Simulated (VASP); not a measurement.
# VMoS4 (P-3m1) in VASP: notebook

VMoS4 is run at these levels: PBE, LDA; tasks: single point.

Everything below comes from runs of VASP 6.6.1. Logs are shortened: lines on timing, memory, paths and dates and some standing lists are left out, and cuts for length are marked.

### Step 1. The cell of the first run

It takes space group P-3m1 (No. 164, trigonal). The conventional cell has a = 3.188 Å, b = 3.188 Å, c = 13.580 Å, α = 90.00°, β = 90.00°, γ = 120.00°. V (site symmetry -3m) has 6 S at 2.35 Å and 6 V at 3.19 Å within 3.2 Å. Mo (site symmetry -3m) has 6 S at 2.43 Å and 6 Mo at 3.19 Å within 3.2 Å. S (site symmetry 3m) has 3 V at 2.35 Å and 6 S at 3.19 Å within 3.2 Å. S (site symmetry 3m) has 3 Mo at 2.43 Å and 6 S at 3.19 Å within 3.2 Å.

### Step 2. Single point, PBE

Contents of INCAR:

```
ALGO = Normal
EDIFF = 1E-6
ENCUT = 520
GGA = PE
ISIF = 2
ISMEAR = 0
LASPH = T
LCHARG = F
LREAL = F
LWAVE = F
NBANDS = 34
NELM = 100
PREC = Accurate
SIGMA = 0.1
```

Contents of KPOINTS:

```
k-points
0
Gamma
  12 12 4
```

Contents of POSCAR:

```
VMoS4
1.0
    3.1881557966      0.0000000000      0.0000000000
   -1.5940778983      2.7610239111      0.0000000000
    0.0000000000      0.0000000000     13.5803034682
V Mo S
1 1 4
Direct
    0.0000000000      0.0000000000      0.5000000000
    0.0000000000      0.0000000000      0.0000000000
    0.6666666667      0.3333333333      0.3921280907
    0.6666666667      0.3333333333      0.8832414141
    0.3333333333      0.6666666667      0.1167585859
    0.3333333333      0.6666666667      0.6078719093
```

Potentials or basis: VASP PAW PBE potentials, release 64 (V_sv, Mo_sv, S).

On the command line:

```sh
$ cat potpaw_PBE.64/V_sv/POTCAR potpaw_PBE.64/Mo_sv/POTCAR potpaw_PBE.64/S/POTCAR > POTCAR
$ mpirun -np 1 vasp_std > vasp.out
```

OUTCAR:

```text
EDIFF = 1E-6
   ENCUT = 520
   GGA = PE
   ISIF = 2
   ISMEAR = 0
   LASPH = T
   LREAL = F
   NELM = 100
   PREC = Accurate

 ion  position               nearest neighbor table
   1  0.000  0.000  0.500-   3 2.35   6 2.35   3 2.35   6 2.35   3 2.35   6 2.35
   2  0.000  0.000  0.000-   4 2.43   5 2.43   4 2.43   5 2.43   4 2.43   5 2.43
   3  0.667  0.333  0.392-   1 2.35   1 2.35   1 2.35
   4  0.667  0.333  0.883-   2 2.43   2 2.43   2 2.43
   5  0.333  0.667  0.117-   2 2.43   2 2.43   2 2.43
   6  0.333  0.667  0.608-   1 2.35   1 2.35   1 2.35

  LATTYP: Found a hexagonal cell.
 ALAT       =     3.1881557966
 C/A-ratio  =     4.2596109897

  Lattice vectors:

 A1 = (   3.1881557966,   0.0000000000,   0.0000000000)
 A2 = (  -1.5940778983,   2.7610239111,   0.0000000000)
 A3 = (   0.0000000000,   0.0000000000,  13.5803034682)

Analysis of symmetry for initial positions (statically):
=====================================================================
 Subroutine PRICEL returns:
 Original cell was already a primitive cell.

 Routine SETGRP: Setting up the symmetry group for a
 hexagonal supercell.

 Subroutine GETGRP returns: Found 12 space group operations
 (whereof 12 operations were pure point group operations)
 out of a pool of 24 trial point group operations.

The static configuration has the point symmetry D_3d.

Analysis of symmetry for dynamics (positions and initial velocities):
=====================================================================
 Subroutine PRICEL returns:
 Original cell was already a primitive cell.

 Routine SETGRP: Setting up the symmetry group for a
 hexagonal supercell.

 Subroutine GETGRP returns: Found 12 space group operations
 (whereof 12 operations were pure point group operations)
 out of a pool of 24 trial point group operations.

The dynamic configuration has the point symmetry D_3d.

 Subroutine INISYM returns: Found 12 space group operations
 (whereof 12 operations are pure point group operations),
 and found     1 'primitive' translations

----------------------------------------------------------------------------------------

                                     Primitive cell

  volume of cell :     119.5416

  direct lattice vectors                    reciprocal lattice vectors
     3.188155797  0.000000000  0.000000000     0.313660958  0.181092238  0.000000000
    -1.594077898  2.761023911  0.000000000     0.000000000  0.362184477  0.000000000
     0.000000000  0.000000000 13.580303468     0.000000000  0.000000000  0.073636057

  length of vectors
     3.188155797  3.188155797 13.580303468     0.362184477  0.362184477  0.073636057

  position of ions in fractional coordinates (direct lattice)
     0.000000000  0.000000000  0.500000000
     0.000000000  0.000000000  0.000000000
     0.666666667  0.333333333  0.392128091
     0.666666667  0.333333333  0.883241414
     0.333333333  0.666666667  0.116758586
     0.333333333  0.666666667  0.607871909

  ion indices of the primitive-cell ions
   primitive index   ion index
                 1           1
                 2           2
                 3           3
                 4           4
                 5           5
                 6           6

----------------------------------------------------------------------------------------

 KPOINTS: k-points

Automatic generation of k-mesh.
 Grid dimensions read from file:
 generate k-points for:   12   12    4

 Generating k-lattice:

  Cartesian coordinates                     Fractional coordinates (reciprocal lattice)
     0.026138413  0.015091020  0.000000000     0.083333333  0.000000000  0.000000000
     0.000000000  0.030182040  0.000000000     0.000000000  0.083333333  0.000000000
     0.000000000  0.000000000  0.018409014     0.000000000  0.000000000  0.250000000

  Length of vectors
     0.030182040  0.030182040  0.018409014

  Shift w.r.t. Gamma in fractional coordinates (k-lattice)
     0.000000000  0.000000000  0.000000000

 Subroutine IBZKPT returns following result:
[... 42 lines left out ...]
 non-spin polarized calculation
 Gauss-broadening in eV      SIGMA  =   0.10
  energy-cutoff  :      520.00
  volume of cell :      119.54
 maximum number of plane-waves:      3252
   NGX = 11   NGY = 11   NGZ = 51

 number of electron      51.0000008 magnetization

 Free energy of the ion-electron system (eV)
  ---------------------------------------------------
  ext. energy  EPLUGINS =         0.00000000
  ---------------------------------------------------
  free energy    TOTEN  =       -40.86459052 eV

  energy without entropy =      -40.84485806  energy(sigma->0) =      -40.85472429

 E-fermi :   5.5751     XC(G=0):  -9.8449

 val. band max:        5.5722614209   @ k =   0.0000   0.0833   0.2500
 cond. band min:       5.5767573242   @ k =   0.1667   0.1667   0.5000
 fundamental gap:      0.0044959033
 Fermi energy:         5.5751450046

 k-point     1 :       0.0000    0.0000    0.0000
  band No.  band energies     occupation
      1     -59.2268      2.00000
      2     -56.2261      2.00000
      3     -33.0529      2.00000
      4     -33.0529      2.00000
      5     -32.9785      2.00000
      6     -30.2648      2.00000
[... 26 lines left out ...]
     33       8.9297      0.00000
     34       8.9297      0.00000

 k-point     2 :       0.0833   -0.0000    0.0000
  band No.  band energies     occupation
      1     -59.2258      2.00000
      2     -56.2237      2.00000
      3     -33.0624      2.00000
      4     -33.0551      2.00000
      5     -32.9767      2.00000
      6     -30.2600      2.00000
[... 26 lines left out ...]
     33       8.7151      0.00000
     34       8.8475      0.00000

 k-point     3 :       0.1667   -0.0000    0.0000
  band No.  band energies     occupation
      1     -59.2231      2.00000
      2     -56.2170      2.00000
      3     -33.0882      2.00000
      4     -33.0611      2.00000
      5     -32.9718      2.00000
      6     -30.2947      2.00000
[... 26 lines left out ...]
     33       8.6536      0.00000
     34       8.7072      0.00000
[... 704 lines left out ...]
 k-point    23 :       0.1667   -0.0000    0.2500
  band No.  band energies     occupation
      1     -59.2231      2.00000
      2     -56.2170      2.00000
      3     -33.0882      2.00000
      4     -33.0611      2.00000
      5     -32.9718      2.00000
      6     -30.2947      2.00000
[... 26 lines left out ...]
     33       8.6456      0.00000
     34       8.7151      0.00000

 k-point    24 :       0.0000    0.1667    0.2500
  band No.  band energies     occupation
      1     -59.2231      2.00000
      2     -56.2170      2.00000
      3     -33.0882      2.00000
      4     -33.0611      2.00000
      5     -32.9718      2.00000
      6     -30.2947      2.00000
[... 26 lines left out ...]
     33       8.6455      0.00000
     34       8.7153      0.00000

 [... further k-points ...]
[... 5 lines left out ...]
  --------------------------------------------------------------------------------------
  -------------------------------------------------------------------------------------
  Total       -0.0795006     -0.0795006     -0.0752685      0.0000000      0.0000000     -0.0000000
  in kB       -1.0655211     -1.0655211     -1.0087987      0.0000000      0.0000000     -0.0000000
  external PRESSURE =      -1.0466137 kB  Pullay stress =       0.0000000 kB

 VOLUME and BASIS-vectors are now :
 -----------------------------------------------------------------------------
  energy-cutoff  :      520.00
  volume of cell :      119.54
      direct lattice vectors                 reciprocal lattice vectors
     3.188155797  0.000000000  0.000000000     0.313660958  0.181092238  0.000000000
    -1.594077898  2.761023911  0.000000000     0.000000000  0.362184477  0.000000000
     0.000000000  0.000000000 13.580303468     0.000000000  0.000000000  0.073636057

 POSITION                                       TOTAL-FORCE (eV/Angst)
 -----------------------------------------------------------------------------------
      0.00000      0.00000      6.79015         0.000000      0.000000     -0.000000
      0.00000      0.00000      0.00000         0.000000      0.000000     -0.000000
      1.59408      0.92034      5.32522        -0.000000     -0.000000     -0.002919
      1.59408      0.92034     11.99469         0.000000     -0.000000      0.007463
     -0.00000      1.84068      1.58562        -0.000000      0.000000     -0.007463
     -0.00000      1.84068      8.25508         0.000000      0.000000      0.002919
 -----------------------------------------------------------------------------------
    total drift:                                0.000000     -0.000000      0.000000

  FREE ENERGIE OF THE ION-ELECTRON SYSTEM (eV)
  ---------------------------------------------------
  free  energy   TOTEN  =       -40.8645905213 eV

  energy  without entropy=      -40.8448580576  energy(sigma->0) =      -40.85472429
```

Wall time 2.1 min (1 thread of Intel Xeon 6975P-C (Granite Rapids), shared host); peak memory 0.41 GiB.

Results:

```yaml
Free_energy: -40.8646 eV
Pressure: -0.1 GPa
Largest_force: 0.007 eV/Å
Band_gap_on_the_k_mesh: zero (an odd number of electrons rules out a gap without spin polarisation)
```

Forces in eV/Å, atoms in the order of the input:
```
V    0.000  0.000  0.000
Mo   0.000  0.000  0.000
S    0.000  0.000 -0.003
S    0.000  0.000  0.007
S    0.000  0.000 -0.007
S    0.000  0.000  0.003
```

Caveat: this functional lacks dispersion, which binds the layers, so the pressure and a relaxed spacing across them are unreliable; the run has no spin polarisation. With open d or f shells a metallic result of PBE can be an artefact of self-interaction; +U or a hybrid may open a gap.

### Step 3. Single point, LDA

Contents of INCAR:

```
  ALGO = Normal
  EDIFF = 1E-6
  ENCUT = 520
  ISIF = 2
  ISMEAR = 0
  LASPH = True
  LCHARG = True
  LELF = True
  LREAL = False
  LVHAR = True
  LWAVE = False
  NBANDS = 34
  NELM = 80
  PREC = Accurate
  SIGMA = 0.1
```

KPOINTS is that of step 2.

POSCAR is that of step 2.

Potentials or basis: VASP PAW LDA potentials, release 64 (V_sv, Mo_sv, S).

On the command line:

```sh
$ cat potpaw_LDA.64/V_sv/POTCAR potpaw_LDA.64/Mo_sv/POTCAR potpaw_LDA.64/S/POTCAR > POTCAR
$ mpirun -np 1 vasp_std > vasp.out
```

Run time: 2.3 min. Hardware: 1 thread of Intel Xeon 6975P-C (Granite Rapids), shared host; peak memory 0.37 GiB.

It converged, with:

```yaml
Free_energy: -45.5551 eV
Pressure: -6.4 GPa
Largest_force: 0.494 eV/Å
Band_gap_on_the_k_mesh: zero (an odd number of electrons rules out a gap without spin polarisation)
```

Forces in eV/Å, atoms in the order of the input:
```
V    0.000  0.000  0.000
Mo   0.000  0.000  0.000
S    0.000  0.000  0.494
S    0.000  0.000  0.478
S    0.000  0.000 -0.478
S    0.000  0.000 -0.494
```

Stress tensor (GPa, compression positive):
```
-6.75  0.00  0.00
 0.00 -6.75  0.00
 0.00  0.00 -5.71
```

Levels at points of the mesh, in eV from the Fermi level:
| k point | band 22 | band 23 | band 24 | band 25 | band 26 | band 27 | band 28 | band 29 | band 30 | band 31 |
| --- | --- | --- | --- | --- | --- | --- | --- | --- | --- | --- |
| (0.00, 0.00, 0.00) | -0.90 | -0.90 | -0.16 | -0.16 | -0.12 | -0.12 | 0.27 | 0.48 | 0.48 | 3.22 |
| (0.50, 0.00, 0.00) | -2.26 | -2.06 | -1.53 | -1.19 | -0.75 | 0.95 | 1.09 | 1.49 | 1.79 | 3.25 |
| (0.00, 0.00, 0.50) | -0.90 | -0.72 | -0.16 | -0.16 | -0.12 | -0.12 | 0.23 | 0.48 | 0.48 | 3.23 |
| (0.50, 0.00, 0.50) | -2.41 | -2.00 | -1.53 | -1.19 | -0.74 | 0.95 | 1.09 | 1.49 | 1.79 | 3.27 |

Caveat: the cell stands under tension; the run has no spin polarisation.

### Step 4. Single point, PBE, collinear spin, ferromagnetic start

This run uses another cell than the first one, of 19.66 Å³/atom.

Contents of INCAR:

```
PREC = Accurate
ENCUT = 520
EDIFF = 1E-7
ISMEAR = 0
SIGMA = 0.1
LREAL = False
LASPH = True
NELM = 150
ALGO = Normal
ISIF = 2
LWAVE = False
LCHARG = False
ISPIN = 2
MAGMOM = 2 1 0 0 0 0
LORBIT = 11
LMAXMIX = 4
GGA = PE
NBANDS = 38
```

Contents of KPOINTS:

```
regular mesh
0
Gamma
  6 6 2
```

Contents of POSCAR:

```
VMoS4
1.0
    3.1969639887     -0.0000000027      0.0000000000
   -1.5984819920      2.7686520305      0.0000000000
    0.0000000000      0.0000000000     13.3283056385
V Mo S
1 1 4
Direct
    0.0000000000      0.0000000000      0.5000000000
    0.0000000000      0.0000000000      0.0000000000
    0.6666666667      0.3333333333      0.3901175490
    0.6666666667      0.3333333333      0.8817226443
    0.3333333333      0.6666666667      0.1182773557
    0.3333333333      0.6666666667      0.6098824510
```

Potentials or basis: VASP PAW PBE potentials, release 64 (V_sv, Mo_sv, S).

On the command line:

```sh
$ cat potpaw_PBE.64/V_sv/POTCAR potpaw_PBE.64/Mo_sv/POTCAR potpaw_PBE.64/S/POTCAR > POTCAR
$ mpirun -np 1 vasp_std > vasp.out
```

Run time: 1.7 min. Hardware: 1 thread of Intel Xeon 6975P-C (Granite Rapids), shared host; peak memory 0.34 GiB.

Results (log left out):

```yaml
Free_energy: -40.8897 eV
Pressure: -0.3 GPa
Largest_force: 0.038 eV/Å
Net_moment: 0.00 μB per cell
Valence_electrons_inside_the_program's_atomic_spheres: V 11.54; Mo 12.38; S 3.69
```

Forces on the atoms (eV/Å):
```
V    0.000  0.000  0.000
Mo   0.000  0.000  0.000
S    0.000  0.000  0.038
S    0.000  0.000 -0.018
S    0.000  0.000  0.018
S    0.000  0.000 -0.038
```

Stress tensor (GPa, compression positive):
```
-0.39  0.00  0.00
 0.00 -0.39  0.00
 0.00  0.00 -0.08
```

Levels at points of the mesh, in eV from the Fermi level:
Spin up:
| k point | band 23 | band 24 | band 25 | band 26 | band 27 | band 28 | band 29 | band 30 |
| --- | --- | --- | --- | --- | --- | --- | --- | --- |
| (0.00, 0.00, 0.00) | -0.76 | -0.22 | -0.22 | -0.09 | -0.09 | 0.24 | 0.25 | 0.25 |
| (0.50, 0.00, 0.00) | -1.91 | -1.46 | -1.39 | -0.84 | 0.83 | 1.17 | 1.39 | 1.91 |
| (0.00, 0.00, 0.50) | -0.54 | -0.22 | -0.22 | -0.09 | -0.09 | 0.18 | 0.25 | 0.25 |
| (0.50, 0.00, 0.50) | -1.86 | -1.45 | -1.41 | -0.83 | 0.83 | 1.17 | 1.39 | 1.91 |
Spin down:
```tsv
k point	band 24	band 25	band 26	band 27	band 28	band 29
(0.00, 0.00, 0.00)	-0.22	-0.22	-0.09	-0.09	0.24	0.25
(0.50, 0.00, 0.00)	-1.46	-1.39	-0.84	0.83	1.17	1.38
(0.00, 0.00, 0.50)	-0.22	-0.22	-0.09	-0.09	0.18	0.25
(0.50, 0.00, 0.50)	-1.45	-1.41	-0.83	0.83	1.17	1.39
```

Caveat: the k points lie up to 0.38 Å⁻¹ apart; this functional lacks dispersion, which binds the layers, so the pressure and a relaxed spacing across them are unreliable.

### Step 5. Single point, PBE, collinear spin, ferromagnetic start

This run uses another cell than the first one, of 21.05 Å³/atom.

Contents of INCAR:

```
PREC = Accurate
ENCUT = 520
EDIFF = 1E-6
ISMEAR = 0
SIGMA = 0.1
LREAL = F
LASPH = T
NELM = 150
ALGO = Normal
ISIF = 2
LWAVE = F
LCHARG = F
ISPIN = 2
MAGMOM = 2 1 0 0 0 0
LORBIT = 11
LMAXMIX = 4
GGA = PE
NBANDS = 38
```

Contents of KPOINTS:

```
Automatic mesh
0
Gamma
  6 6 2
```

Contents of POSCAR:

```
VMoS4
1.0
    3.4251380300      0.0000000000      0.0000000000
   -1.7125690100      2.9662565400      0.0000000000
    0.0000000000      0.0000000000     12.4303792300
V Mo S
1 1 4
Direct
    0.0000000000      0.0000000000      0.5000000000
    0.0000000000      0.0000000000      0.0000000000
    0.6666666700      0.3333333300      0.3803116700
    0.6666666700      0.3333333300      0.8803116700
    0.3333333300      0.6666666700      0.1196883300
    0.3333333300      0.6666666700      0.6196883300
```

On the command line:

```sh
$ cat potpaw_PBE.64/V_sv/POTCAR potpaw_PBE.64/Mo_sv/POTCAR potpaw_PBE.64/S/POTCAR > POTCAR
$ mpirun -np 1 vasp_std > vasp.out
```

Wall time 98 s (1 thread of Intel Xeon 6975P-C (Granite Rapids), shared host); peak memory 0.38 GiB.

The run converged. Its results:

| Quantity | Value |
| --- | --- |
| Free energy | -40.2774 eV |
| Pressure | -8.7 GPa |
| Largest force | 1.268 eV/Å |
| Band gap on the k mesh | zero (filled and empty bands overlap) |
| Net moment | 1.03 μB per cell |
| Site moments | V +1.23; Mo -0.01; S -0.12, -0.00 (each value once) μB |
| Valence electrons inside the program's atomic spheres | V 11.27; Mo 12.19; S 3.66, 3.67 (each value once) |

Forces in eV/Å, atoms in the order of the input:
```
V    0.000  0.000  0.000
Mo   0.000  0.000  0.000
S    0.000  0.000  1.268
S    0.000  0.000  0.275
S    0.000  0.000 -0.275
S    0.000  0.000 -1.268
```

Stress tensor (GPa, compression positive):
```
-10.17   0.00   0.00
  0.00 -10.17   0.00
  0.00   0.00  -5.69
```

Levels at points of the mesh, in eV from the Fermi level:
Spin up:
```tsv
k point	band 23	band 24	band 25	band 26	band 27	band 28	band 29	band 30
(0.00, 0.00, 0.00)	-0.70	-0.70	-0.68	-0.68	-0.36	0.07	0.07	0.21
(0.50, 0.00, 0.00)	-1.84	-1.34	-1.31	-0.91	0.01	0.41	0.45	1.15
(0.00, 0.00, 0.50)	-0.70	-0.70	-0.67	-0.67	-0.09	0.07	0.07	0.18
(0.50, 0.00, 0.50)	-1.86	-1.32	-1.25	-0.92	0.01	0.41	0.45	1.16
```
Spin down:
```csv
k point,band 21,band 22,band 23,band 24,band 25,band 26,band 27,band 28,band 29,band 30
"(0.00, 0.00, 0.00)",-0.93,-0.93,-0.68,-0.68,-0.13,-0.13,-0.04,0.59,0.59,1.11
"(0.50, 0.00, 0.00)",-2.52,-1.88,-1.87,-1.44,-1.32,0.15,0.45,1.15,1.30,1.75
"(0.00, 0.00, 0.50)",-0.93,-0.93,-0.67,-0.67,-0.13,-0.13,0.17,0.59,0.59,1.10
"(0.50, 0.00, 0.50)",-2.40,-2.18,-1.86,-1.46,-1.25,0.16,0.45,1.15,1.30,1.75
```

Caveat: the cell stands under tension; this functional lacks dispersion, which binds the layers, so the pressure and a relaxed spacing across them are unreliable; forces of over 1 eV/Å act on the atoms, so gaps and moduli don't describe the material at rest.

### Step 6. The runs side by side

| level | potentials or basis | spin | cell | k mesh | gap on the mesh (eV) | pressure (GPa) | moment (μB) | largest force (eV/Å) |
| --- | --- | --- | --- | --- | --- | --- | --- | --- |
| PBE | VASP PAW PBE potentials, release 64 (V_sv, Mo_sv, S) | off | a = 3.188, b = 3.188, c = 13.580 Å, angles 90.0, 90.0, 120.0°, 6 atoms, atomic positions A | 12 × 12 × 4 | none | -0.1 | - | 0.01 |
| LDA | VASP PAW LDA potentials, release 64 (V_sv, Mo_sv, S) | off | a = 3.188, b = 3.188, c = 13.580 Å, angles 90.0, 90.0, 120.0°, 6 atoms, atomic positions A | 12 × 12 × 4 | none | -6.4 | - | 0.49 |
| PBE | VASP PAW PBE potentials, release 64 (V_sv, Mo_sv, S) | collinear, ferromagnetic start | a = 3.197, b = 3.197, c = 13.328 Å, angles 90.0, 90.0, 120.0°, 6 atoms, atomic positions B | 6 × 6 × 2 | none | -0.3 | 0.00 | 0.04 |
| PBE | VASP PAW PBE potentials, release 64 (V_sv, Mo_sv, S) | collinear, ferromagnetic start | a = 3.425, b = 3.425, c = 12.430 Å, angles 90.0, 90.0, 120.0°, 6 atoms, atomic positions C | 6 × 6 × 2 | none | -8.7 | 1.03 | 1.27 |

Alike in all rows: task single point; cutoff (eV) 520; smearing gaussian 0.1 eV.

Caveats: some runs use coarse meshes; this functional lacks dispersion, which binds the layers, so the pressure and a relaxed spacing across them are unreliable (at least some runs); the cell stands under tension (at least some runs); forces of over 1 eV/Å act on the atoms, so gaps and moduli don't describe the material at rest (at least some runs).

Total energies depend on the potentials used, so only differences within one code and one set of settings carry meaning.
